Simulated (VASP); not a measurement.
# GaSb in VASP: single point with PBE

Aim: the single point of GaSb with PBE.

All numbers are computed with VASP 6.6.1; they aren't measurements. Logs are shortened: lines on timing, memory, paths and dates and some standing lists are left out, and cuts for length are marked.

## (1) The cell of the first run

The cell holds a slab with vacuum, 8 atoms: a = 4.394 Å, b = 6.214 Å, c = 26.203 Å, α = 90.00°, β = 90.00°, γ = 90.00°.

## (2) Single point, PBE

INCAR reads:

```
SYSTEM = GaSb
PREC = Accurate
ENCUT = 400
EDIFF = 1E-6
ISMEAR = 0
SIGMA = 0.05
LREAL = .FALSE.
LASPH = .TRUE.
NELM = 120
ALGO = Normal
ISIF = 2
LWAVE = .FALSE.
LCHARG = .FALSE.
LDIPOL = .TRUE.
IDIPOL = 3
DIPOL = 0.5 0.5 0.371
GGA = PE
NBANDS = 46
GGA_COMPAT = .FALSE.
NELMDL = -8
```

KPOINTS reads:

```
Automatic mesh
0
G
  8 6 1
  0 0 0
```

POSCAR reads:

```
GaSb
1.0
    4.3941958054      0.0000000000      0.0000000000
    0.0000000000      6.2143313050      0.0000000000
    0.0000000000      0.0000000000     26.2031228755
Ga Sb
4 4
Direct
    0.0000000000     -0.0610078501      0.2613238468
    0.5000000000      0.3597569965      0.3228279213
    0.0000000000     -0.1314256791      0.4090936221
    0.5000000000      0.2949667842      0.5038047778
    0.5000000000      0.1498192590      0.2326346663
    0.0000000000      0.6110472499      0.3267362304
    0.5000000000      0.1195921365      0.4104907200
    0.0000000000      0.6208953802      0.4973736751
```

Potentials or basis: VASP PAW PBE potentials, release 64 (Ga_d, Sb).

The run is started by

```console
> cat potpaw_PBE.64/Ga_d/POTCAR potpaw_PBE.64/Sb/POTCAR > POTCAR
> mpirun -np 1 vasp_std > vasp.out
```

OUTCAR:

```text
SYSTEM = GaSb
   PREC = Accurate
   ENCUT = 400
   EDIFF = 1E-6
   ISMEAR = 0
   LREAL = .FALSE.
   LASPH = .TRUE.
   NELM = 120
   ISIF = 2
   GGA = PE
   NELMDL = -8

 ion  position               nearest neighbor table
   1  0.000  0.939  0.261-   6 2.66   5 2.67   5 2.67
   2  0.500  0.360  0.323-   6 2.70   6 2.70   5 2.70   7 2.74
   3  0.000  0.869  0.409-   6 2.69   7 2.69   7 2.69   8 2.78
   4  0.500  0.295  0.504-   7 2.68   8 2.99   8 2.99
   5  0.500  0.150  0.233-   1 2.67   1 2.67   2 2.70
   6  0.000  0.611  0.327-   1 2.66   3 2.69   2 2.70   2 2.70
   7  0.500  0.120  0.410-   4 2.68   3 2.69   3 2.69   2 2.74
   8  0.000  0.621  0.497-   3 2.78   4 2.99   4 2.99

  LATTYP: Found a simple orthorhombic cell.
 ALAT       =     4.3941958054
 B/A-ratio  =     1.4142135627
 C/A-ratio  =     5.9631213619

  Lattice vectors:

 A1 = (   4.3941958054,   0.0000000000,   0.0000000000)
 A2 = (   0.0000000000,   6.2143313050,   0.0000000000)
 A3 = (   0.0000000000,   0.0000000000,  26.2031228755)

Analysis of symmetry for initial positions (statically):
=====================================================================
 Subroutine PRICEL returns:
 Original cell was already a primitive cell.

 Routine SETGRP: Setting up the symmetry group for a
 simple orthorhombic supercell.

 Subroutine GETGRP returns: Found  2 space group operations
 (whereof  2 operations were pure point group operations)
 out of a pool of  8 trial point group operations.

The static configuration has the point symmetry C_1h.

Analysis of symmetry for dynamics (positions and initial velocities):
=====================================================================
 Subroutine PRICEL returns:
 Original cell was already a primitive cell.

 Routine SETGRP: Setting up the symmetry group for a
 simple orthorhombic supercell.

 Subroutine GETGRP returns: Found  2 space group operations
 (whereof  2 operations were pure point group operations)
 out of a pool of  8 trial point group operations.

The dynamic configuration has the point symmetry C_1h.

 Subroutine INISYM returns: Found  2 space group operations
 (whereof  2 operations are pure point group operations),
 and found     1 'primitive' translations

----------------------------------------------------------------------------------------

                                     Primitive cell

  volume of cell :     715.5284

  direct lattice vectors                    reciprocal lattice vectors
     4.394195805  0.000000000  0.000000000     0.227572927  0.000000000  0.000000000
     0.000000000  6.214331305  0.000000000     0.000000000  0.160918360  0.000000000
     0.000000000  0.000000000 26.203122876     0.000000000  0.000000000  0.038163390

  length of vectors
     4.394195805  6.214331305 26.203122876     0.227572927  0.160918360  0.038163390

  position of ions in fractional coordinates (direct lattice)
     0.000000000  0.938992150  0.261323847
     0.500000000  0.359756997  0.322827921
     0.000000000  0.868574321  0.409093622
     0.500000000  0.294966784  0.503804778
     0.500000000  0.149819259  0.232634666
     0.000000000  0.611047250  0.326736230
     0.500000000  0.119592137  0.410490720
     0.000000000  0.620895380  0.497373675

  ion indices of the primitive-cell ions
   primitive index   ion index
                 1           1
                 2           2
                 3           3
                 4           4
                 5           5
                 6           6
                 7           7
                 8           8

----------------------------------------------------------------------------------------

 KPOINTS: Automatic mesh

Automatic generation of k-mesh.
 Grid dimensions read from file:
 generate k-points for:    8    6    1

 Generating k-lattice:

  Cartesian coordinates                     Fractional coordinates (reciprocal lattice)
     0.028446616  0.000000000  0.000000000     0.125000000  0.000000000  0.000000000
     0.000000000  0.026819727  0.000000000     0.000000000  0.166666667  0.000000000
     0.000000000  0.000000000  0.038163390     0.000000000  0.000000000  1.000000000

  Length of vectors
     0.028446616  0.026819727  0.038163390

  Shift w.r.t. Gamma in fractional coordinates (k-lattice)
     0.000000000  0.000000000  0.000000000

 Subroutine IBZKPT returns following result:
 ===========================================

 Found     20 irreducible k-points:

 Following reciprocal coordinates:
            Coordinates               Weight
  0.000000  0.000000  0.000000      1.000000
  0.125000  0.000000  0.000000      2.000000
  0.250000  0.000000  0.000000      2.000000
  0.375000  0.000000  0.000000      2.000000
  0.500000  0.000000  0.000000      1.000000
  0.000000  0.166667  0.000000      2.000000
[... 12 lines left out ...]
  0.375000  0.500000  0.000000      2.000000
  0.500000  0.500000  0.000000      1.000000
   k-points           NKPTS =     20   k-points in BZ     NKDIM =     20   number of bands    NBANDS=     46
   number of dos      NEDOS =    301   number of ions     NIONS =      8
   total plane-waves  NPLWV = 226800
   dimension x,y,z NGX =    30 NGY =   42 NGZ =  180
   dimension x,y,z NGXF=    60 NGYF=   84 NGZF=  360
   ions per type =               4   4
   NGX,Y,Z   is equivalent  to a cutoff of  11.35, 11.24, 11.42 a.u.
   NGXF,Y,Z  is equivalent  to a cutoff of  22.70, 22.47, 22.84 a.u.
 SYSTEM =  GaSb
   PREC   = accura    normal or accurate (medium, high low for compatibility)
   ISTART =      0    job   : 0-new  1-cont  2-samecut
   ICHARG =      2    charge: 1-file 2-atom 10-const
   ISPIN  =      1    spin polarized calculation?
   LNONCOLLINEAR =      F non collinear calculations
   LSORBIT =      F    spin-orbit coupling
   LASPH  =      T    aspherical Exc in radial PAW
   ENCUT  =  400.0 eV  29.40 Ry    5.42 a.u.   7.17 10.13 42.73*2*pi/ulx,y,z
   NELM   =    120;   NELMIN=  2; NELMDL= -8     # of ELM steps
   EDIFF  = 0.1E-05   stopping-criterion for ELM
   LREAL  =      F    real-space projection
   EDIFFG = 0.1E-04   stopping-criterion for IOM
   NSW    =      0    number of steps for IOM
   IBRION =     -1    ionic relax: 0-MD 1-quasi-New 2-CG
   NFREE  =      0    steps in history (QN), initial steepest desc. (CG)
   ISIF   =      2    stress and relaxation
   ISYM   =      2    0-nonsym 1-usesym 2-fastsym
   POTIM  = 0.5000    time-step for ionic-motion
   TEBEG  =    0.0;   TEEND  =   0.0 temperature during run
   PSTRESS=    0.0 pullay stress
   NELECT =      72.0000    total number of electrons
   NUPDOWN=      -1.0000    fix difference up-down
   EMIN   =  10.00;   EMAX   =-10.00  energy-range for DOS
   EFERMI =   0.00;   METHOD = LEGACY
   ISMEAR =     0;   SIGMA  =   0.05  broadening in eV -4-tet -1-fermi 0-gaus
   EFERMI_NEDOS =   21; number of points for ismear=-14 and -15
   IALGO  =     38    algorithm
   IMIX   =      4    mixing-type and parameters
     AMIX     =   0.40;   BMIX     =  1.00
     AMIX_MAG =   1.60;   BMIX_MAG =  1.00
  volume/ion in A,a.u.               =      89.44       603.58
  Fermi-wavevector in a.u.,A,eV,Ry     =   0.761453  1.438938  7.888813  0.579811
  Thomas-Fermi vector in A             =   1.860697
   LORBIT       =      0    0 simple, 1 ext, 2 COOP (PROOUT), +10 PAW based schemes
   GGA     = PE    functional components
   LHFCALC =     F    Hartree Fock is set to
   AEXX    =    0.0000 exact exchange contribution
   IVDW    =     0    specifies the selected vdW correction
   LEPSILON=     F    determine dielectric tensor
   LRPA    =     F    only Hartree local field effects (RPA)
 non-spin polarized calculation
 Gauss-broadening in eV      SIGMA  =   0.05
  energy-cutoff  :      400.00
  volume of cell :      715.53
 maximum number of plane-waves:     13048
 NGX is ok and might be reduce to    30
   NGX = 15   NGY = 21   NGZ = 85

 dipolmoment           0.000000      0.000000     -0.020449 electrons x Angstroem

 number of electron      72.0000013 magnetization

 dipolmoment           0.000000      0.000000      0.036996 electrons x Angstroem

 Free energy of the ion-electron system (eV)
  ---------------------------------------------------
  ext. energy  EPLUGINS =         0.00000000
  ---------------------------------------------------
  free energy    TOTEN  =       -26.64947665 eV

  energy without entropy =      -26.64386144  energy(sigma->0) =      -26.64666905

 E-fermi :  -1.6708     XC(G=0):  -3.5967

 val. band max:       -1.7222700243   @ k =   0.5000   0.3333   0.0000
 cond. band min:      -1.6659957307   @ k =   0.3750   0.3333   0.0000
 fundamental gap:      0.0562742936
 Fermi energy:        -1.6707856370

 k-point     1 :       0.0000    0.0000    0.0000
  band No.  band energies     occupation
      1     -16.7032      2.00000
      2     -16.6498      2.00000
      3     -16.6195      2.00000
      4     -16.5597      2.00000
      5     -16.5548      2.00000
      6     -16.5096      2.00000
[... 38 lines left out ...]
     45       1.9694      0.00000
     46       2.4043      0.00000

 k-point     2 :       0.1250    0.0000    0.0000
  band No.  band energies     occupation
      1     -16.7021      2.00000
      2     -16.6496      2.00000
      3     -16.6201      2.00000
      4     -16.5634      2.00000
      5     -16.5524      2.00000
      6     -16.5082      2.00000
[... 38 lines left out ...]
     45       2.1208      0.00000
     46       2.3056      0.00000

 k-point     3 :       0.2500    0.0000    0.0000
  band No.  band energies     occupation
      1     -16.6994      2.00000
      2     -16.6492      2.00000
      3     -16.6217      2.00000
      4     -16.5700      2.00000
      5     -16.5490      2.00000
      6     -16.5056      2.00000
[... 822 lines left out ...]
     45       2.6940      0.00000
     46       2.8511      0.00000

 k-point    20 :       0.5000    0.5000    0.0000
  band No.  band energies     occupation
      1     -16.6951      2.00000
      2     -16.6481      2.00000
      3     -16.6239      2.00000
      4     -16.5774      2.00000
      5     -16.5440      2.00000
      6     -16.5065      2.00000
[... 38 lines left out ...]
     45       2.5173      0.00000
     46       2.6325      0.00000

------------------------ aborting loop because EDIFF is reached ----------------------------------------

 vacuum level on the upper side and lower side of the slab       (xc-potential included)        -0.019        -0.260

  FORCE on cell =-STRESS in cart. coord.  units (eV):
  Direction    XX          YY          ZZ          XY          YZ          ZX
  --------------------------------------------------------------------------------------
  -------------------------------------------------------------------------------------
  Total       -3.5903005     -3.2502053      0.2192609      0.0000000      2.3564929      0.0000000
  in kB       -8.0392312     -7.2777061      0.4909587      0.0000000      5.2765476      0.0000000
  external PRESSURE =      -4.9419929 kB  Pullay stress =       0.0000000 kB

 VOLUME and BASIS-vectors are now :
 -----------------------------------------------------------------------------
  energy-cutoff  :      400.00
  volume of cell :      715.53
      direct lattice vectors                 reciprocal lattice vectors
     4.394195805  0.000000000  0.000000000     0.227572927  0.000000000  0.000000000
     0.000000000  6.214331305  0.000000000     0.000000000  0.160918360  0.000000000
     0.000000000  0.000000000 26.203122876     0.000000000  0.000000000  0.038163390

 POSITION                                       TOTAL-FORCE (eV/Angst)
 -----------------------------------------------------------------------------------
      0.00000      5.83521      6.84750         0.000000     -0.131573     -0.050119
      2.19710      2.23565      8.45910         0.000000      0.123202     -0.115329
      0.00000      5.39761     10.71953         0.000000     -0.564967      0.206684
      2.19710      1.83302     13.20126         0.000000      1.211874     -0.340845
      2.19710      0.93103      6.09575         0.000000      0.002106      0.032066
      0.00000      3.79725      8.56151         0.000000      0.009543     -0.029100
      2.19710      0.74319     10.75614         0.000000     -0.284081     -0.103799
      0.00000      3.85845     13.03274         0.000000     -0.366105      0.400443
 -----------------------------------------------------------------------------------
    total drift:                                0.000000     -0.000526     -0.003675

  FREE ENERGIE OF THE ION-ELECTRON SYSTEM (eV)
  ---------------------------------------------------
  free  energy   TOTEN  =       -26.6494766485 eV

  energy  without entropy=      -26.6438614423  energy(sigma->0) =      -26.64666905

 vacuum level on the upper side and lower side of the slab         2.978         2.732
```

It took 22 min on 1 thread of Oxide Virtual Turin-like, shared host; peak memory 0.66 GiB.

What came out:

| Item | Value |
| --- | --- |
| Free energy | -26.6495 eV |
| Largest force | 1.259 eV/Å |
| Band gap on the k mesh | zero (bands 36 and 37 overlap by 0.39 eV) |

Forces on the atoms (eV/Å):
```
Ga   0.000 -0.132 -0.050
Ga   0.000  0.123 -0.115
Ga   0.000 -0.565  0.207
Ga   0.000  1.212 -0.341
Sb   0.000  0.002  0.032
Sb   0.000  0.010 -0.029
Sb   0.000 -0.284 -0.104
Sb   0.000 -0.366  0.400
```

Levels at points of the mesh, in eV from the Fermi level:
```csv
k point,band 32,band 33,band 34,band 35,band 36,band 37,band 38,band 39,band 40,band 41
"(0.00, 0.00, 0.00)",-1.10,-1.05,-0.37,-0.22,0.17,0.48,1.24,1.49,1.91,2.22
"(0.50, 0.00, 0.00)",-1.74,-1.66,-1.47,-1.10,-0.23,0.06,0.82,1.47,1.74,2.22
"(0.00, 0.50, 0.00)",-1.14,-0.93,-0.81,-0.43,0.09,0.13,0.73,1.32,1.95,2.24
"(0.50, 0.50, 0.00)",-2.06,-1.31,-1.31,-0.86,-0.56,-0.09,1.24,2.24,2.35,2.77
```

Caveat: spin-orbit coupling is left out, which moves the levels of the heavy elements.

The gap in the log of VASP goes by the Fermi energy; the results here count the filled bands.